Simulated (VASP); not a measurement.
# Fe2CuN2 (I4/mmm) in VASP: a series of runs

The runs below take Fe2CuN2 through single point, with PBE.

Program: VASP 6.6.1. These are calculated values, not measurements. Logs are shortened: lines on timing, memory, paths and dates and some standing lists are left out, and cuts for length are marked.

### 1 The cell of the first run

The structure is tetragonal, space group I4/mmm (No. 139). Conventional cell: a = 3.442 Å, b = 3.442 Å, c = 10.532 Å, α = 90.00°, β = 90.00°, γ = 90.00°. Within 2.5 Å of Fe (site symmetry -4m2) lie 4 N at 1.90 Å and 4 Fe at 2.43 Å. Cu (site symmetry 4/mmm) has 2 N at 1.84 Å within 2.4 Å. N (site symmetry 4mm) has 1 Cu at 1.84 Å and 4 Fe at 1.90 Å within 2.4 Å.

### 2 Single point, PBE, collinear spin, ferromagnetic start

The input, INCAR:

```
SYSTEM = Fe2CuN2
  PREC = Accurate
  ENCUT = 520
  EDIFF = 1E-7
  ISMEAR = 0
  SIGMA = 0.1
  LREAL = .False.
  LASPH = .True.
  NELM = 150
  ALGO = Normal
  ISIF = 2
  LWAVE = .False.
  LCHARG = .True.
  ISPIN = 2
  MAGMOM = 4 4 1 0 0
  LORBIT = 11
  LMAXMIX = 4
  GGA = PE
  LELF = .True.
  LVHAR = .True.
  NBANDS = 30
```

The input, KPOINTS:

```
Automatic mesh
0
Gamma
  8 8 8
  0 0 0
```

The input, POSCAR:

```
Fe2CuN2
1.0
   -1.7207843061      1.7207843061      5.2659395480
    1.7207843061     -1.7207843061      5.2659395480
    1.7207843061      1.7207843061     -5.2659395480
Fe Cu N
2 1 2
Direct
    0.7500000000      0.2500000000      0.5000000000
    0.2500000000      0.7500000000      0.5000000000
    0.0000000000      0.0000000000      0.0000000000
    0.8256580000      0.8256580000      0.0000000000
    0.1743420000      0.1743420000      0.0000000000
```

Potentials or basis: VASP PAW PBE potentials, release 64 (Fe, Cu, N).

Started as:

```bash
cat potpaw_PBE.64/Fe/POTCAR potpaw_PBE.64/Cu/POTCAR potpaw_PBE.64/N/POTCAR > POTCAR
mpirun -np 1 vasp_std > vasp.out
```

OUTCAR:

```text
SYSTEM = Fe2CuN2
   PREC = Accurate
   ENCUT = 520
   EDIFF = 1E-7
   ISMEAR = 0
   LREAL = .False.
   LASPH = .True.
   NELM = 150
   ISIF = 2
   ISPIN = 2
   LORBIT = 11
   GGA = PE

 ion  position               nearest neighbor table
   1  0.750  0.250  0.500-   4 1.90   5 1.90   4 1.90   5 1.90   2 2.43   2 2.43   2 2.43   2 2.43

   2  0.250  0.750  0.500-   4 1.90   5 1.90   4 1.90   5 1.90   1 2.43   1 2.43   1 2.43   1 2.43

   3  0.000  0.000  0.000-   4 1.84   5 1.84
   4  0.826  0.826  0.000-   3 1.84   2 1.90   1 1.90   1 1.90   2 1.90
   5  0.174  0.174  0.000-   3 1.84   2 1.90   1 1.90   1 1.90   2 1.90

  LATTYP: Found a body centered tetragonal cell.
 ALAT       =     3.4415686122
 C/A-ratio  =     3.0601973352

  Lattice vectors:

 A1 = (  -1.7207843061,   1.7207843061,   5.2659395480)
 A2 = (   1.7207843061,  -1.7207843061,   5.2659395480)
 A3 = (   1.7207843061,   1.7207843061,  -5.2659395480)

Analysis of symmetry for initial positions (statically):
=====================================================================
 Subroutine PRICEL returns:
 Original cell was already a primitive cell.

 Routine SETGRP: Setting up the symmetry group for a
 body centered tetragonal supercell.

 Subroutine GETGRP returns: Found 16 space group operations
 (whereof 16 operations were pure point group operations)
 out of a pool of 16 trial point group operations.

The static configuration has the point symmetry D_4h.

Analysis of symmetry for dynamics (positions and initial velocities):
=====================================================================
 Subroutine PRICEL returns:
 Original cell was already a primitive cell.

 Routine SETGRP: Setting up the symmetry group for a
 body centered tetragonal supercell.

 Subroutine GETGRP returns: Found 16 space group operations
 (whereof 16 operations were pure point group operations)
 out of a pool of 16 trial point group operations.

The dynamic configuration has the point symmetry D_4h.

Analysis of structural, dynamic, and magnetic symmetry:
=====================================================================
 Subroutine PRICEL returns:
 Original cell was already a primitive cell.

 Routine SETGRP: Setting up the symmetry group for a
 body centered tetragonal supercell.

 Subroutine GETGRP returns: Found 16 space group operations
 (whereof 16 operations were pure point group operations)
 out of a pool of 16 trial point group operations.

The overall configuration has the point symmetry D_4h.

 Subroutine INISYM returns: Found 16 space group operations
 (whereof 16 operations are pure point group operations),
 and found     1 'primitive' translations

----------------------------------------------------------------------------------------

                                     Primitive cell

  volume of cell :      62.3719

  direct lattice vectors                    reciprocal lattice vectors
    -1.720784306  1.720784306  5.265939548     0.000000000  0.290565179  0.094949818
     1.720784306 -1.720784306  5.265939548     0.290565179  0.000000000  0.094949818
     1.720784306  1.720784306 -5.265939548     0.290565179  0.290565179  0.000000000

  length of vectors
     5.801061677  5.801061677  5.801061677     0.305685445  0.305685445  0.410921217

  position of ions in fractional coordinates (direct lattice)
     0.750000000  0.250000000  0.500000000
     0.250000000  0.750000000  0.500000000
     0.000000000  0.000000000  0.000000000
     0.825658000  0.825658000  0.000000000
     0.174342000  0.174342000  0.000000000

  ion indices of the primitive-cell ions
   primitive index   ion index
                 1           1
                 2           2
                 3           3
                 4           4
                 5           5

----------------------------------------------------------------------------------------

 KPOINTS: Automatic mesh

Automatic generation of k-mesh.
 Grid dimensions read from file:
 generate k-points for:    8    8    8

[... 22 lines left out ...]
  0.250000  0.000000 -0.000000      8.000000
  0.375000  0.000000 -0.000000      8.000000
  0.500000  0.000000 -0.000000      4.000000
  0.125000  0.125000 -0.000000      8.000000
[... 16 lines left out ...]
  0.250000  0.125000  0.125000     16.000000
  0.375000  0.125000  0.125000      8.000000
 [... further k-points ...]
   k-points           NKPTS =     59   k-points in BZ     NKDIM =     59   number of bands    NBANDS=     30
   number of dos      NEDOS =    301   number of ions     NIONS =      5
   total plane-waves  NPLWV = 110592
   dimension x,y,z NGX =    48 NGY =   48 NGZ =   48
   dimension x,y,z NGXF=    96 NGYF=   96 NGZF=   96
   ions per type =               2   1   2
   NGX,Y,Z   is equivalent  to a cutoff of  13.76, 13.76, 13.76 a.u.
   NGXF,Y,Z  is equivalent  to a cutoff of  27.51, 27.51, 27.51 a.u.
 SYSTEM =  Fe2CuN2
   PREC   = accura    normal or accurate (medium, high low for compatibility)
   ISTART =      0    job   : 0-new  1-cont  2-samecut
   ICHARG =      2    charge: 1-file 2-atom 10-const
   ISPIN  =      2    spin polarized calculation?
   LNONCOLLINEAR =      F non collinear calculations
   LSORBIT =      F    spin-orbit coupling
   LASPH  =      T    aspherical Exc in radial PAW
   ENCUT  =  520.0 eV  38.22 Ry    6.18 a.u.  10.79 10.79 10.79*2*pi/ulx,y,z
   NELM   =    150;   NELMIN=  2; NELMDL= -5     # of ELM steps
   EDIFF  = 0.1E-06   stopping-criterion for ELM
   LREAL  =      F    real-space projection
   EDIFFG = 0.1E-05   stopping-criterion for IOM
   NSW    =      0    number of steps for IOM
   IBRION =     -1    ionic relax: 0-MD 1-quasi-New 2-CG
   NFREE  =      0    steps in history (QN), initial steepest desc. (CG)
   ISIF   =      2    stress and relaxation
   ISYM   =      2    0-nonsym 1-usesym 2-fastsym
   POTIM  = 0.5000    time-step for ionic-motion
   TEBEG  =    0.0;   TEEND  =   0.0 temperature during run
   PSTRESS=    0.0 pullay stress
   NELECT =      37.0000    total number of electrons
   NUPDOWN=      -1.0000    fix difference up-down
   EMIN   =  10.00;   EMAX   =-10.00  energy-range for DOS
   EFERMI =   0.00;   METHOD = LEGACY
   ISMEAR =     0;   SIGMA  =   0.10  broadening in eV -4-tet -1-fermi 0-gaus
   EFERMI_NEDOS =   21; number of points for ismear=-14 and -15
   IALGO  =     38    algorithm
   IMIX   =      4    mixing-type and parameters
     AMIX     =   0.40;   BMIX     =  1.00
     AMIX_MAG =   1.60;   BMIX_MAG =  1.00
  volume/ion in A,a.u.               =      12.47        84.18
  Fermi-wavevector in a.u.,A,eV,Ry     =   1.375559  2.599429 25.744427  1.892162
  Thomas-Fermi vector in A             =   2.500884
   LORBIT       =     11    0 simple, 1 ext, 2 COOP (PROOUT), +10 PAW based schemes
   GGA     = PE    functional components
   LHFCALC =     F    Hartree Fock is set to
   AEXX    =    0.0000 exact exchange contribution
   IVDW    =     0    specifies the selected vdW correction
   LEPSILON=     F    determine dielectric tensor
   LRPA    =     F    only Hartree local field effects (RPA)
 spin polarized calculation
 Gauss-broadening in eV      SIGMA  =   0.10
  energy-cutoff  :      520.00
  volume of cell :       62.37
 maximum number of plane-waves:      1712
 NGX is ok and might be reduce to    48

 number of electron      37.0000003 magnetization      -0.0000556

 number of electron      37.0000003 magnetization       0.0007079

 Free energy of the ion-electron system (eV)
  ---------------------------------------------------
  ext. energy  EPLUGINS =         0.00000000
  ---------------------------------------------------
  free energy    TOTEN  =       -36.27192185 eV

  energy without entropy =      -36.25274110  energy(sigma->0) =      -36.26233148

 E-fermi :   4.5512     XC(G=0): -10.8376

 val. band max:        4.5480432842   @ k =  -0.2500  -0.3750   0.2500
 cond. band min:       4.5576811385   @ k =  -0.1250  -0.2500   0.1250
 fundamental gap:      0.0096378543
 Fermi energy:         4.5511817197

 spin component 1

 k-point     1 :       0.0000    0.0000    0.0000
  band No.  band energies     occupation
      1     -12.6686      1.00000
      2     -11.2942      1.00000
      3      -3.1371      1.00000
      4      -2.1162      1.00000
      5      -1.1555      1.00000
      6      -1.1555      1.00000
[... 781 lines left out ...]
     29      14.3003      0.00000
     30      15.7240      0.00000

 [... further k-points ...]

 spin component 2

 k-point     1 :       0.0000    0.0000    0.0000
  band No.  band energies     occupation
      1     -12.6686      1.00000
      2     -11.2941      1.00000
      3      -3.1370      1.00000
      4      -2.1161      1.00000
      5      -1.1554      1.00000
      6      -1.1554      1.00000
[... 781 lines left out ...]
     29      14.3004      0.00000
     30      15.7241      0.00000

 [... further k-points ...]

------------------------ aborting loop because EDIFF is reached ----------------------------------------

  FORCE on cell =-STRESS in cart. coord.  units (eV):
  Direction    XX          YY          ZZ          XY          YZ          ZX
  --------------------------------------------------------------------------------------
  -------------------------------------------------------------------------------------
  Total       -0.1994963     -0.1994963      0.1535275      0.0000000      0.0000000     -0.0000000
  in kB       -5.1245609     -5.1245609      3.9437381      0.0000000      0.0000000     -0.0000000
  external PRESSURE =      -2.1017946 kB  Pullay stress =       0.0000000 kB

 VOLUME and BASIS-vectors are now :
 -----------------------------------------------------------------------------
  energy-cutoff  :      520.00
  volume of cell :       62.37
      direct lattice vectors                 reciprocal lattice vectors
    -1.720784306  1.720784306  5.265939548     0.000000000  0.290565179  0.094949818
     1.720784306 -1.720784306  5.265939548     0.290565179  0.000000000  0.094949818
     1.720784306  1.720784306 -5.265939548     0.290565179  0.290565179  0.000000000

 POSITION                                       TOTAL-FORCE (eV/Angst)
 -----------------------------------------------------------------------------------
      0.00000      1.72078      2.63297        -0.000000     -0.000000      0.000000
      1.72078      0.00000      2.63297        -0.000000     -0.000000      0.000000
      0.00000      0.00000      0.00000        -0.000000     -0.000000      0.000000
      0.00000      0.00000      8.69573         0.000000      0.000000      0.050995
      0.00000      0.00000      1.83615        -0.000000     -0.000000     -0.050995
 -----------------------------------------------------------------------------------
    total drift:                                0.000000     -0.000000     -0.000000

  FREE ENERGIE OF THE ION-ELECTRON SYSTEM (eV)
  ---------------------------------------------------
  free  energy   TOTEN  =       -36.2719218527 eV

  energy  without entropy=      -36.2527411014  energy(sigma->0) =      -36.26233148

 total charge

# of ion       s       p       d       tot
------------------------------------------
    1        0.458   0.683   6.562   7.702
    2        0.458   0.683   6.562   7.702
    3        0.453   0.358   9.211  10.022
    4        1.244   2.457   0.000   3.701
    5        1.244   2.457   0.000   3.701
--------------------------------------------------
tot          3.857   6.637  22.334  32.828

 magnetization (x)

# of ion       s       p       d       tot
------------------------------------------
    1        0.000   0.000   0.000   0.000
    2        0.000   0.000   0.000   0.000
    3        0.000   0.000   0.000   0.000
    4        0.000  -0.000   0.000  -0.000
    5        0.000  -0.000   0.000  -0.000
--------------------------------------------------
tot          0.000   0.000   0.001   0.001
```

Wall time 9.7 min (1 thread of AMD EPYC 9R45 (Zen 5), shared host); peak memory 0.49 GiB.

What came out:

- Free energy: -36.2719 eV
- Pressure: -0.2 GPa
- Largest force: 0.051 eV/Å
- Net moment: 0.00 μB per cell
- Valence electrons inside the program's atomic spheres: Fe 7.70; Cu 10.02; N 3.70

Forces on the atoms (eV/Å):
```
Fe   0.000  0.000  0.000
Fe   0.000  0.000  0.000
Cu   0.000  0.000  0.000
N    0.000  0.000  0.051
N    0.000  0.000 -0.051
```

Stress tensor (GPa, compression positive):
```
-0.51  0.00  0.00
 0.00 -0.51  0.00
 0.00  0.00  0.39
```

Caveat: the moments typed at the start vanished in this run. With open d or f shells a metallic result of PBE can be an artefact of self-interaction; +U or a hybrid may open a gap.

### 3 Single point, PBE

This run uses another cell than the first one, of 12.38 Å³/atom.

The input, INCAR:

```
SYSTEM = Fe2CuN2
  PREC = Accurate
  ENCUT = 520
  EDIFF = 1E-6
  ISMEAR = 0
  SIGMA = 0.1
  LREAL = .False.
  LASPH = .True.
  NELM = 100
  ALGO = Normal
  ISIF = 2
  LWAVE = .False.
  LCHARG = .True.
  GGA = PE
  LELF = .True.
  LVHAR = .True.
  NBANDS = 26
```

The input, KPOINTS:

```
regular mesh
0
Gamma
  16 16 16
  0 0 0
```

The input, POSCAR:

```
Fe2CuN2
1.0
   -1.7135720761      1.7135720761      5.2709930462
    1.7135720761     -1.7135720761      5.2709930462
    1.7135720761      1.7135720761     -5.2709930462
Fe Cu N
2 1 2
Direct
    0.7500000000      0.2500000000      0.5000000000
    0.2500000000      0.7500000000      0.5000000000
    0.0000000000      0.0000000000      0.0000000000
    0.8259705959      0.8259705959      0.0000000000
    0.1740294041      0.1740294041      0.0000000000
```

Potentials or basis: VASP PAW PBE potentials, release 64 (Fe, Cu, N).

Started as:

```bash
cat potpaw_PBE.64/Fe/POTCAR potpaw_PBE.64/Cu/POTCAR potpaw_PBE.64/N/POTCAR > POTCAR
mpirun -np 1 vasp_std > vasp.out
```

OUTCAR:

```text
SYSTEM = Fe2CuN2
   PREC = Accurate
   ENCUT = 520
   EDIFF = 1E-6
   ISMEAR = 0
   LREAL = .False.
   LASPH = .True.
   NELM = 100
   ISIF = 2
   GGA = PE

 ion  position               nearest neighbor table
   1  0.750  0.250  0.500-   4 1.89   5 1.89   4 1.89   5 1.89   2 2.42   2 2.42   2 2.42   2 2.42

   2  0.250  0.750  0.500-   4 1.89   5 1.89   4 1.89   5 1.89   1 2.42   1 2.42   1 2.42   1 2.42

   3  0.000  0.000  0.000-   4 1.83   5 1.83
   4  0.826  0.826  0.000-   3 1.83   1 1.89   2 1.89   2 1.89   1 1.89
   5  0.174  0.174  0.000-   3 1.83   2 1.89   1 1.89   1 1.89   2 1.89

  LATTYP: Found a body centered tetragonal cell.
[... 900 lines left out ...]
  -------------------------------------------------------------------------------------
  Total        0.4832958      0.4832958      0.4200179      0.0000000     -0.0000000     -0.0000000
  in kB       12.5073809     12.5073809     10.8697909      0.0000000     -0.0000000     -0.0000000
  external PRESSURE =      11.9615176 kB  Pullay stress =       0.0000000 kB

 VOLUME and BASIS-vectors are now :
 -----------------------------------------------------------------------------
  energy-cutoff  :      520.00
  volume of cell :       61.91
      direct lattice vectors                 reciprocal lattice vectors
    -1.713572076  1.713572076  5.270993046     0.000000000  0.291788135  0.094858786
     1.713572076 -1.713572076  5.270993046     0.291788135  0.000000000  0.094858786
     1.713572076  1.713572076 -5.270993046     0.291788135  0.291788135  0.000000000

 POSITION                                       TOTAL-FORCE (eV/Angst)
 -----------------------------------------------------------------------------------
      0.00000      1.71357      2.63550         0.000000      0.000000      0.000000
      1.71357      0.00000      2.63550         0.000000      0.000000      0.000000
      0.00000      0.00000      0.00000         0.000000      0.000000      0.000000
      0.00000      0.00000      8.70737        -0.000000     -0.000000      0.090587
      0.00000      0.00000      1.83462        -0.000000     -0.000000     -0.090587
 -----------------------------------------------------------------------------------
    total drift:                                0.000000     -0.000000     -0.000000

  FREE ENERGIE OF THE ION-ELECTRON SYSTEM (eV)
  ---------------------------------------------------
  free  energy   TOTEN  =       -36.2762491363 eV

  energy  without entropy=      -36.2606944638  energy(sigma->0) =      -36.26847180
```

OSZICAR:

```text
N       E                     dE             d eps       ncg     rms          rms(c)
DAV:   1     0.331448156797E+03    0.33145E+03   -0.16857E+04 18268   0.181E+03
DAV:   2     0.526201575236E+01   -0.32619E+03   -0.31052E+03 18208   0.379E+02
DAV:   3    -0.418642235149E+02   -0.47126E+02   -0.44767E+02 24708   0.159E+02
DAV:   4    -0.441697527300E+02   -0.23055E+01   -0.22631E+01 22854   0.389E+01
DAV:   5    -0.442398240091E+02   -0.70071E-01   -0.69940E-01 23982   0.722E+00    0.305E+01
DAV:   6    -0.415689822553E+02    0.26708E+01   -0.73172E+01 27984   0.173E+02    0.187E+01
DAV:   7    -0.366158944544E+02    0.49531E+01   -0.24498E+01 23182   0.109E+02    0.111E+01
DAV:   8    -0.364654881031E+02    0.15041E+00   -0.58163E+00 27990   0.510E+01    0.653E+00
DAV:   9    -0.362763188773E+02    0.18917E+00   -0.72181E-01 29656   0.253E+01    0.886E-01
DAV:  10    -0.362761289034E+02    0.18997E-03   -0.68596E-02 23970   0.215E+00    0.302E-01
DAV:  11    -0.362762990743E+02   -0.17017E-03   -0.81993E-03 22836   0.194E+00    0.191E-01
DAV:  12    -0.362762255243E+02    0.73550E-04   -0.15566E-03 29678   0.122E+00    0.635E-02
DAV:  13    -0.362762405452E+02   -0.15021E-04   -0.28136E-04 26334   0.281E-01    0.254E-02
DAV:  14    -0.362762487928E+02   -0.82476E-05   -0.45911E-05 21438   0.956E-02    0.858E-03
DAV:  15    -0.362762491363E+02   -0.34349E-06   -0.57507E-06 23786   0.338E-02
   1 F= -.36276249E+02 E0= -.36268472E+02  d E =-.155547E-01
```

Wall time 17 min (1 thread of AMD EPYC 9R45 (Zen 5), shared host); peak memory 0.72 GiB.

What came out:

| Property | Result |
| --- | --- |
| Free energy | -36.2762 eV |
| Pressure | 1.2 GPa |
| Largest force | 0.091 eV/Å |
| Band gap on the k mesh | zero (an odd number of electrons rules out a gap without spin polarisation) |

Forces in eV/Å, atoms in the order of the input:
```
Fe   0.000  0.000  0.000
Fe   0.000  0.000  0.000
Cu   0.000  0.000  0.000
N    0.000  0.000  0.091
N    0.000  0.000 -0.091
```

Levels at points of the mesh, in eV from the Fermi level:
```
           k point  band 15  band 16  band 17  band 18  band 19  band 20  band 21  band 22  band 23  band 24
(0.00, 0.00, 0.00)    -0.40    -0.38     0.22     0.37     0.37     0.73     1.75     2.22     2.22     2.70
(0.50, 0.00, 0.00)    -1.85    -1.82    -1.49    -0.53    -0.29     1.61     1.82     2.02     2.06     3.23
(0.50, 0.50, 0.00)    -1.81    -1.07    -0.95    -0.28    -0.27    -0.21     0.71     0.80     0.92     4.80
(0.50, 0.50, 0.50)    -0.38    -0.34     0.21     0.28     0.28     0.73     1.11     2.47     2.47     4.10
```

Caveat: the run has no spin polarisation. Spin polarisation is off, so any magnetic state and its effect on volume and gap are missing.
